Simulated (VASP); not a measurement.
# Al (a cell with a defect) in VASP: single point with PBE

Aim: the single point of Al (a cell with a defect) with PBE.

Program: VASP 6.6.1. These are calculated values, not measurements. Logs are shortened: lines on timing, memory, paths and dates and some standing lists are left out, and cuts for length are marked.

## Step 1: The cell of the first run

The cell holds a defect, 33 atoms: a = 8.100 Å, b = 8.100 Å, c = 8.100 Å, α = 90.00°, β = 90.00°, γ = 90.00°.

## Step 2: Single point, PBE

INCAR reads:

```
SYSTEM = Al
ALGO = Normal
EDIFF = 1E-7
ENCUT = 520
GGA = PE
ISIF = 2
ISMEAR = -1
LASPH = .True.
LCHARG = .False.
LREAL = Auto
LWAVE = .False.
NBANDS = 72
NELM = 60
PREC = Accurate
SIGMA = 0.1
```

KPOINTS reads:

```
k-points
0
Gamma
  3 3 3
  0 0 0
```

POSCAR reads:

```
Al
1.0
    8.1000000000      0.0000000000      0.0000000000
    0.0000000000      8.1000000000      0.0000000000
    0.0000000000      0.0000000000      8.1000000000
Al
33
Direct
    0.4995547750      0.0011226539     -0.0002933240
    0.7490247454      0.2508798980     -0.0126947943
    0.7490719483     -0.0162847069      0.2494557301
    0.0013687881      0.0025657236      0.0009928642
    0.2513507340      0.2430220161     -0.0653707649
    0.4921445503      0.4937662451      0.0068306960
    0.7507343526      0.7460068101     -0.0041905884
    0.2513396882     -0.0384432788      0.2533791538
    0.5517765334      0.2428887705      0.2535461438
    0.7490116026      0.5110306478      0.2494717083
    0.5027731711     -0.0022934178      0.5025352451
    0.7490753353      0.2508900521      0.5152113756
    0.7507697851     -0.0063073953      0.7519305362
    0.0086864895      0.4924142562      0.0082094789
    0.2497886375      0.7547634817     -0.0140485003
   -0.0591525399      0.2429266806      0.2534970524
    0.2513005009      0.5763446059      0.2533165236
    0.5158250608      0.7546215249      0.2494701079
   -0.0018888329     -0.0009937826      0.5012878655
    0.2513984784      0.2429639236      0.5464237034
    0.4959381145      0.4973268162      0.4955636522
    0.7507745332      0.7459209746      0.5056003608
    0.2497901228     -0.0165547078      0.7476078987
    0.5148290761      0.2508862661      0.7475940774
    0.7507259745      0.5030594382      0.7518469565
   -0.0148546789      0.7547033077      0.2494650896
    0.0050337674      0.4959446620      0.4940453185
    0.2497964227      0.7545890960      0.5164684531
   -0.0138288523      0.2508831998      0.7475426069
    0.2497920355      0.5113493574      0.7474740687
    0.5052274591      0.7459299203      0.7519304507
   -0.0046665718      0.7459789165      0.7518873425
    0.2449113737      0.2761705341      0.2369613418
```

Potentials or basis: VASP PAW PBE potentials, release 64 (Al).

Launch:

```sh
cat potpaw_PBE.64/Al/POTCAR > POTCAR
mpirun -np 1 vasp_std > vasp.out
```

OUTCAR:

```text
SYSTEM = Al
   EDIFF = 1E-7
   ENCUT = 520
   GGA = PE
   ISIF = 2
   ISMEAR = -1
   LASPH = .True.
   LREAL = Auto
   NELM = 60
   PREC = Accurate

 ion  position               nearest neighbor table
   1  0.500  0.001  1.000-  15 2.84  18 2.85   5 2.86  13 2.86   2 2.86   3 2.86   9 2.87  24 2.88
                            23 2.88  31 2.88   8 2.89   7 2.90
   2  0.749  0.251  0.987-  16 2.66   9 2.68  24 2.71  29 2.73  25 2.79  13 2.82   1 2.86   6 2.87
                             4 2.87  14 2.88  10 2.99   3 3.03
   3  0.749  0.984  0.249-  16 2.61   9 2.64  18 2.65  26 2.66   7 2.82  22 2.83  11 2.86   1 2.86
                            19 2.87   4 2.87   2 3.03  12 3.05
   4  0.001  0.003  0.001-  15 2.84  26 2.85   5 2.86  13 2.86  16 2.87   2 2.87   3 2.87  29 2.88
                            23 2.88   8 2.90  32 2.90   7 2.91
   5  0.251  0.243  0.935-  33 2.46  23 2.59  24 2.62  29 2.63  30 2.65   1 2.86   4 2.86   6 2.88
                            14 2.88  20 3.14
   6  0.492  0.494  0.007-  10 2.87   2 2.87  17 2.87   5 2.88  30 2.88  24 2.88  15 2.89   9 2.89
                            18 2.89  31 2.91   7 2.93  25 2.94  33 3.25
   7  0.751  0.746  0.996-  25 2.79  32 2.80  26 2.80  10 2.80  18 2.80  31 2.80  13 2.82   3 2.82
                             1 2.90   4 2.91   6 2.93  14 2.93
   8  0.251  0.962  0.253-  33 2.55  28 2.71  18 2.72  26 2.73  15 2.74  11 2.88  19 2.89   1 2.89
                             4 2.90  17 3.12  20 3.29   9 3.33
   9  0.552  0.243  0.254-  33 2.50   3 2.64  12 2.66   2 2.68  10 2.70  11 2.86   1 2.87  21 2.88
[... 35 lines left out ...]
  27  0.005  0.496  0.494-  30 2.86  29 2.86  17 2.86  10 2.87  16 2.88  12 2.88  26 2.89  22 2.89
                            28 2.89  20 2.89  32 2.91  25 2.93  33 3.36
  28  0.250  0.755  0.516-  17 2.57  23 2.63   8 2.71  30 2.72  32 2.81  31 2.81  11 2.84  19 2.84
                            21 2.89  27 2.89  26 3.05  18 3.05
  29  0.986  0.251  0.748-   5 2.63  12 2.69  20 2.70   2 2.73  25 2.79  13 2.82  19 2.85  27 2.86
                             4 2.88  14 2.88  30 3.00  23 3.04
  30  0.250  0.511  0.747-   5 2.65  20 2.72  28 2.72  15 2.76  32 2.80  31 2.81  21 2.86  27 2.86
                             6 2.88  14 2.88  29 3.00  24 3.01
  31  0.505  0.746  0.752-  25 2.80   7 2.80  15 2.81  30 2.81  28 2.81  22 2.82  13 2.83  23 2.83
                            11 2.87   1 2.88  21 2.89   6 2.91
  32  0.995  0.746  0.752-  25 2.79   7 2.80  15 2.80  30 2.80  28 2.81  22 2.81  23 2.82  13 2.82
                            19 2.88   4 2.90  27 2.91  14 2.92
  33  0.245  0.276  0.237-  17 2.44   5 2.46  16 2.48   9 2.50  20 2.52   8 2.55  14 3.19   6 3.25
                            27 3.36

  LATTYP: Found a simple cubic cell.
 ALAT       =     8.1000000000

  Lattice vectors:

 A1 = (   8.1000000000,   0.0000000000,   0.0000000000)
 A2 = (   0.0000000000,   8.1000000000,   0.0000000000)
 A3 = (   0.0000000000,   0.0000000000,   8.1000000000)

Analysis of symmetry for initial positions (statically):
=====================================================================
 Subroutine PRICEL returns:
 Original cell was already a primitive cell.

 Routine SETGRP: Setting up the symmetry group for a
 simple cubic supercell.

 Subroutine GETGRP returns: Found  1 space group operations
 (whereof  1 operations were pure point group operations)
 out of a pool of 48 trial point group operations.

The static configuration has the point symmetry C_1 .

Analysis of symmetry for dynamics (positions and initial velocities):
=====================================================================
 Subroutine PRICEL returns:
 Original cell was already a primitive cell.

 Routine SETGRP: Setting up the symmetry group for a
 simple cubic supercell.

 Subroutine GETGRP returns: Found  1 space group operations
 (whereof  1 operations were pure point group operations)
 out of a pool of 48 trial point group operations.

The dynamic configuration has the point symmetry C_1 .

 Subroutine INISYM returns: Found  1 space group operations
 (whereof  1 operations are pure point group operations),
 and found     1 'primitive' translations

----------------------------------------------------------------------------------------

                                     Primitive cell

  volume of cell :     531.4410

  direct lattice vectors                    reciprocal lattice vectors
     8.100000000  0.000000000  0.000000000     0.123456790  0.000000000  0.000000000
     0.000000000  8.100000000  0.000000000     0.000000000  0.123456790  0.000000000
     0.000000000  0.000000000  8.100000000     0.000000000  0.000000000  0.123456790

  length of vectors
     8.100000000  8.100000000  8.100000000     0.123456790  0.123456790  0.123456790
[... 86 lines left out ...]

  Length of vectors
     0.041152263  0.041152263  0.041152263

  Shift w.r.t. Gamma in fractional coordinates (k-lattice)
     0.000000000  0.000000000  0.000000000

 Subroutine IBZKPT returns following result:
 ===========================================

 Found     14 irreducible k-points:

 Following reciprocal coordinates:
            Coordinates               Weight
  0.000000  0.000000  0.000000      1.000000
  0.333333  0.000000  0.000000      2.000000
  0.000000  0.333333  0.000000      2.000000
  0.000000  0.000000  0.333333      2.000000
  0.333333  0.333333  0.000000      2.000000
  0.000000  0.333333  0.333333      2.000000
  0.333333  0.000000  0.333333      2.000000
 -0.333333  0.333333  0.000000      2.000000
 -0.333333  0.000000  0.333333      2.000000
  0.000000 -0.333333  0.333333      2.000000
  0.333333  0.333333  0.333333      2.000000
 -0.333333  0.333333  0.333333      2.000000
 -0.333333 -0.333333  0.333333      2.000000
  0.333333 -0.333333  0.333333      2.000000
   k-points           NKPTS =     14   k-points in BZ     NKDIM =     14   number of bands    NBANDS=     72
   number of dos      NEDOS =    301   number of ions     NIONS =     33
   total plane-waves  NPLWV = 216000
   dimension x,y,z NGX =    60 NGY =   60 NGZ =   60
   dimension x,y,z NGXF=   120 NGYF=  120 NGZF=  120
   ions per type =              33
   NGX,Y,Z   is equivalent  to a cutoff of  12.31, 12.31, 12.31 a.u.
   NGXF,Y,Z  is equivalent  to a cutoff of  24.63, 24.63, 24.63 a.u.
 SYSTEM =  Al
   PREC   = accura    normal or accurate (medium, high low for compatibility)
   ISTART =      0    job   : 0-new  1-cont  2-samecut
   ICHARG =      2    charge: 1-file 2-atom 10-const
   ISPIN  =      1    spin polarized calculation?
   LNONCOLLINEAR =      F non collinear calculations
   LSORBIT =      F    spin-orbit coupling
   LASPH  =      T    aspherical Exc in radial PAW
   ENCUT  =  520.0 eV  38.22 Ry    6.18 a.u.  15.06 15.06 15.06*2*pi/ulx,y,z
   NELM   =     60;   NELMIN=  2; NELMDL= -5     # of ELM steps
   EDIFF  = 0.1E-06   stopping-criterion for ELM
   LREAL  =      T    real-space projection
   EDIFFG = 0.1E-05   stopping-criterion for IOM
   NSW    =      0    number of steps for IOM
   IBRION =     -1    ionic relax: 0-MD 1-quasi-New 2-CG
   NFREE  =      0    steps in history (QN), initial steepest desc. (CG)
   ISIF   =      2    stress and relaxation
   ISYM   =      2    0-nonsym 1-usesym 2-fastsym
   POTIM  = 0.5000    time-step for ionic-motion
   TEBEG  =    0.0;   TEEND  =   0.0 temperature during run
   PSTRESS=    0.0 pullay stress
   NELECT =      99.0000    total number of electrons
   NUPDOWN=      -1.0000    fix difference up-down
   EMIN   =  10.00;   EMAX   =-10.00  energy-range for DOS
   EFERMI =   0.00;   METHOD = LEGACY
   ISMEAR =    -1;   SIGMA  =   0.10  broadening in eV -4-tet -1-fermi 0-gaus
   EFERMI_NEDOS =   21; number of points for ismear=-14 and -15
   IALGO  =     38    algorithm
   IMIX   =      4    mixing-type and parameters
     AMIX     =   0.40;   BMIX     =  1.00
     AMIX_MAG =   1.60;   BMIX_MAG =  1.00
  volume/ion in A,a.u.               =      16.10       108.68
  Fermi-wavevector in a.u.,A,eV,Ry     =   0.934978  1.766853 11.894002  0.874184
  Thomas-Fermi vector in A             =   2.061839
   LORBIT       =      0    0 simple, 1 ext, 2 COOP (PROOUT), +10 PAW based schemes
   GGA     = PE    functional components
   LHFCALC =     F    Hartree Fock is set to
   AEXX    =    0.0000 exact exchange contribution
   IVDW    =     0    specifies the selected vdW correction
   LEPSILON=     F    determine dielectric tensor
   LRPA    =     F    only Hartree local field effects (RPA)
 non-spin polarized calculation
  energy-cutoff  :      520.00
  volume of cell :      531.44
 maximum number of plane-waves:     14358
   NGX = 31   NGY = 31   NGZ = 31

 number of electron      99.0000000 magnetization

 Free energy of the ion-electron system (eV)
  ---------------------------------------------------
  ext. energy  EPLUGINS =         0.00000000
  ---------------------------------------------------
  free energy    TOTEN  =      -121.62910706 eV

  energy without entropy =     -121.40258420  energy(sigma->0) =     -121.51584563

 E-fermi :   8.2692     XC(G=0): -10.2730

 val. band max:        8.1490676948   @ k =   0.0000   0.0000   0.0000
 cond. band min:       8.2799088464   @ k =   0.3333   0.0000   0.3333
 fundamental gap:      0.1308411516
 Fermi energy:         8.2692475045

 k-point     1 :       0.0000    0.0000    0.0000
  band No.  band energies     occupation
      1      -3.0807      2.00000
      2      -1.0843      2.00000
      3      -1.0772      2.00000
      4      -0.8203      2.00000
      5      -0.6892      2.00000
      6      -0.6881      2.00000
[... 885 lines left out ...]
     60       9.8534      0.00000
     61       9.8579      0.00000
 [bands above 61 left out]

------------------------ aborting loop because EDIFF is reached ----------------------------------------

  FORCE on cell =-STRESS in cart. coord.  units (eV):
  Direction    XX          YY          ZZ          XY          YZ          ZX
  --------------------------------------------------------------------------------------
  -------------------------------------------------------------------------------------
  Total       15.6669374     16.2998882     15.8075691      0.0781626      0.2114336     -0.0298006
  in kB       47.2323586     49.1405657     47.6563323      0.2356429      0.6374256     -0.0898421
  external PRESSURE =      48.0097522 kB  Pullay stress =       0.0000000 kB

 VOLUME and BASIS-vectors are now :
 -----------------------------------------------------------------------------
  energy-cutoff  :      520.00
  volume of cell :      531.44
      direct lattice vectors                 reciprocal lattice vectors
     8.100000000  0.000000000  0.000000000     0.123456790  0.000000000  0.000000000
     0.000000000  8.100000000  0.000000000     0.000000000  0.123456790  0.000000000
     0.000000000  0.000000000  8.100000000     0.000000000  0.000000000  0.123456790

 POSITION                                       TOTAL-FORCE (eV/Angst)
 -----------------------------------------------------------------------------------
      4.04639      0.00909      8.09762        -0.003637      0.005535      0.003953
      6.06710      2.03213      7.99717        -0.000172     -0.000715      0.004224
      6.06748      7.96809      2.02059        -0.006352      0.002741     -0.002897
      0.01109      0.02078      0.00804         0.004061      0.002081      0.005899
      2.03594      1.96848      7.57050        -0.000243      0.001222      0.016909
      3.98637      3.99951      0.05533         0.002333      0.003697     -0.002131
[... 25 lines left out ...]
      8.06220      6.04243      6.09029         0.012415     -0.002077     -0.002472
      1.98378      2.23698      1.91939         0.006099     -0.004726      0.001505
 -----------------------------------------------------------------------------------
    total drift:                               -0.009848      0.043397     -0.026096

  FREE ENERGIE OF THE ION-ELECTRON SYSTEM (eV)
  ---------------------------------------------------
  free  energy   TOTEN  =      -121.6291070622 eV

  energy  without entropy=     -121.4025842004  energy(sigma->0) =     -121.51584563
```

It took 6.1 min on 1 thread of AMD EPYC 9R45 (Zen 5), shared host; peak memory 0.6 GiB.

What came out:

| Item | Value |
| --- | --- |
| Free energy | -121.6291 eV |
| Pressure | 4.8 GPa |
| Largest force | 0.017 eV/Å |
| Band gap on the k mesh | zero (an odd number of electrons rules out a gap without spin polarisation) |

Forces in eV/Å, atoms in the order of the input:
```
Al  -0.004  0.006  0.004
Al   0.000 -0.001  0.004
Al  -0.006  0.003 -0.003
Al   0.004  0.002  0.006
Al   0.000  0.001  0.017
Al   0.002  0.004 -0.002
Al   0.000 -0.002  0.013
Al  -0.003 -0.004 -0.003
Al  -0.011  0.003 -0.004
Al  -0.002 -0.002  0.000
Al  -0.003  0.003 -0.002
Al  -0.004  0.003 -0.005
Al  -0.001  0.008  0.002
Al   0.002  0.008 -0.002
Al   0.001 -0.004  0.000
Al   0.015 -0.001 -0.006
Al  -0.001  0.004 -0.005
Al   0.005 -0.003  0.000
Al   0.002  0.000  0.001
Al  -0.001  0.001  0.001
Al  -0.001 -0.002  0.000
Al  -0.001 -0.004 -0.011
Al   0.000  0.000 -0.006
Al  -0.003  0.002 -0.005
Al   0.002 -0.011  0.005
Al  -0.002 -0.002  0.001
Al   0.000 -0.002  0.002
Al  -0.001 -0.001  0.005
Al   0.004  0.001 -0.003
Al  -0.001  0.000  0.000
Al  -0.012 -0.002 -0.003
Al   0.012 -0.002 -0.002
Al   0.006 -0.005  0.002
```

The gap in the log of VASP goes by the Fermi energy; the results here count the filled bands.